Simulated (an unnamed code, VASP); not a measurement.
**Two plane-wave programs on BiTe**

```
Bi Te
1.0
     0.00000    3.23500    3.23500
     3.23500    0.00000    3.23500
     3.23500    3.23500    0.00000
Bi Te
1 1
Direct
  0.97682 0.02318 0.02318
  0.50000 0.50000 0.50000
```

Change from the starting cell: all Bi atoms moved +0.150 Å, as atom 1 along Cartesian [1 0 0].

Alike in both runs: task single point; functional r2SCAN; k mesh 14 × 14 × 14; occupations gaussian, width 0.15 eV; no spin polarisation.

|  | VASP | unnamed code |
| --- | --- | --- |
| version | VASP 6.6.1 | unnamed code |
| potentials or method | VASP PAW PBE potentials, release 64 (Bi_d, Te) | scalar-relativistic, plane waves, PAW |
| plane-wave cutoff (eV) | 520 | 500 |
| valence electrons in the cell | 21 | 31 |

```csv
,VASP,unnamed code,unnamed code less VASP
gap on the k mesh at the Fermi level (eV),none,none,-
pressure (GPa),0.4,0.4,+0.03
"traceless stress, the component that is largest in VASP (GPa)",0.30,0.30,-0.008
rms of the force components (eV/Å),0.227,0.225,-0.0020
```

VASP's potentials were made for PBE, not for r2SCAN. Atom by atom the forces differ by 0.002 eV/Å (rms over components). A gap of «none» marks a metal or a gap that the smearing closes. The functional is the same, so the differences come from potentials, cutoffs and numerics. VASP's potentials hold 21 valence electrons a cell and the unnamed code's 31, so a difference there can come from the potentials and not from the codes.

Spin-orbit coupling is off throughout.

How long it took:

- unnamed code: 110 s of wall time on 1 thread of an Arm Neoverse V1, started by `dft run input.yaml --threads 1 --pin off --max-ram 2560MiB --backend cpu --events-out ev --progress --plain --runs-dir out`.

Each time is that of a single run on a shared host, so it is rough. A time includes anything else that the run computed. The unnamed code was a development build.
